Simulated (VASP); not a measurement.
Set up this calculation in VASP 6.6.1, as the native input.

| Quantity | Value |
| --- | --- |
| Task | single point |
| Functional | PBE |
| Potentials or basis | VASP PAW PBE potentials, release 64 (P, C) |
| Cutoff | 600 eV |
| k mesh | 8 × 8 × 4 |
| Occupations | gaussian, width 0.1 eV |
| Spin | collinear spin |
| Starting moments | [0.0, 0.0, 0.0, 1.0] μB |
| Dipole correction | no |
| Further INCAR settings | ALGO = Normal; EDIFF = 1e-06; NBANDS = 22 |

The structure of P3C lies in POSCAR:

```
P3C
1.0
    1.3470199989     -2.9119126612      0.0000000000
    1.3470199989      2.9119126612      0.0000000000
    0.0000000000      0.0000000000      7.1107131452
P C
3 1
Direct
    0.5000000000      0.5000000000      0.8187153333
    0.0000000000      0.0000000000      0.5000000000
    0.5000000000      0.5000000000      0.1812846667
    0.0000000000      0.0000000000      0.0000000000
```

The cell was generated, and may not be a known phase.

One way to write it, as run:

INCAR

```
  PREC = Accurate
  ENCUT = 600
  EDIFF = 1E-6
  ISMEAR = 0
  SIGMA = 0.1
  LREAL = False
  LASPH = True
  NELM = 200
  ALGO = Normal
  ISIF = 2
  LWAVE = False
  LCHARG = False
  ISPIN = 2
  MAGMOM = 0 0 0 1
  LORBIT = 11
  GGA = PE
  NBANDS = 22
  GGA_COMPAT = False
```

KPOINTS

```
Automatic mesh
0
Gamma
  8 8 4
```

Potentials or basis: VASP PAW PBE potentials, release 64 (P, C).

The run is started by

```sh
$ cat potpaw_PBE.64/P/POTCAR potpaw_PBE.64/C/POTCAR > POTCAR
$ mpirun -np 1 vasp_std > vasp.out
```

Results of the run:

```json
{"Pressure": "-0.2 GPa", "Largest force": "0.057 eV/Å", "Net moment": "0.00 μB per cell", "Valence electrons inside the program's atomic spheres": "P 2.37, 2.32 (each value once); C 2.45"}
```

It took 3.2 min on 1 thread of Intel(R) Xeon(R) Processor (Emerald Rapids) (shared host), peak memory 0.31 GiB.
